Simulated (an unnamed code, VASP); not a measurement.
## MnO: VASP beside the unnamed code

```xyz
2
Lattice="0.0000 2.2649 2.2649 2.2649 0.0000 2.2649 2.2649 2.2649 0.0000" Properties=species:S:1:pos:R:3 pbc="T T T"
Mn    0.0000    0.0000    0.0000
O     2.2649    2.2649    2.2649
```

Alike in both runs: task single point; functional PBE; k mesh 16 × 16 × 16; occupations gaussian, width 0.1 eV; collinear spin.

|  | VASP | unnamed code |
| --- | --- | --- |
| version | VASP 6.6.1 | unnamed code |
| potentials or method | VASP PAW PBE potentials, release 64 (Mn_pv, O) | scalar-relativistic, plane waves, PAW |
| plane-wave cutoff (eV) | 520 | 420 |
| valence electrons in the cell | 19 | 21 |

|  | VASP | unnamed code | unnamed code less VASP |
| --- | --- | --- | --- |
| gap on the k mesh at the Fermi level (eV) | none | none | - |
| pressure (GPa) | -5.8 | -5.9 | -0.10 |
| net moment per atom (μB) | 2.44 | 2.44 | 0.000 |
| size of the moment on the site where the two differ most (μB) | 4.42 | 4.16 | -0.260 |

Site moments also hang on the region over which each program counts them. A gap of «none» marks a metal or a gap that the smearing closes. VASP's potentials hold 19 valence electrons a cell and the unnamed code's 21, so a difference there can come from the potentials and not from the codes.

Run times:

|  | VASP | unnamed code |
| --- | --- | --- |
| wall time | not given | 8.6 s |
| run on | 1 core | 1 thread |
| processor | Intel Xeon 8259CL | Arm Neoverse V2 |
| launch command | `mpirun -np 1 vasp_std > vasp.out` | `dft run input.yaml --threads 1 --pin off --max-ram 2560MiB --backend cpu --events-out ev --progress --plain --runs-dir out` |

Each run was timed once on a host shared with other jobs, which can slow it. A run may also have computed things that aren't shown. The unnamed code was a development build. These times show the scale of the cost.
